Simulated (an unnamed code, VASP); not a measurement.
# Two plane-wave programs on Ga2AsP

```
Ga P As
1.0
     3.99522    0.00000    0.00000
     0.00000    3.99522    0.00000
     0.00000    0.00000    5.57415
Ga P As
2 1 1
Direct
  0.50000 0.00000 0.74097
  0.00000 0.50000 0.25903
  0.50000 0.50000 0.50000
  0.00000 0.00000 0.00000
```

Alike in both runs: task relaxation of cell and atoms; functional PBE; k mesh 8 × 8 × 6; occupations gaussian, width 0.02 eV; no spin polarisation.

```csv
,VASP,unnamed code
version,VASP 6.6.1,unnamed code
potentials or method,"VASP PAW PBE potentials, release 64 (Ga_d, P, As), cutoff 600 eV","scalar-relativistic, plane waves, PAW"
valence electrons in the cell,36,46
```

```tsv
	VASP	unnamed code	unnamed code less VASP
gap on the k mesh at the Fermi level, each at its own relaxed structure (eV)	0.80	0.81	+0.012
relaxed volume (Å³/atom)	22.26	22.23	-0.026
relaxed length of the cell vector where the two differ most (Å)	3.978	3.976	-0.0018
```

VASP's potentials hold 36 valence electrons a cell and the unnamed code's 46, so a difference there can come from the potentials and not from the codes.

How long it took:

- unnamed code: 82 s of wall time on 1 thread of an AMD EPYC 7R43 (Zen 3), started by `dft run input.yaml --threads 1 --pin off --max-ram 2560MiB --backend cpu --events-out ev --progress --plain --runs-dir out`.

Each run was timed once on a host shared with other jobs, which can slow it. The unnamed code's time covers its whole relaxation, of 4 steps. The unnamed code was a development build. These times show the scale of the cost.
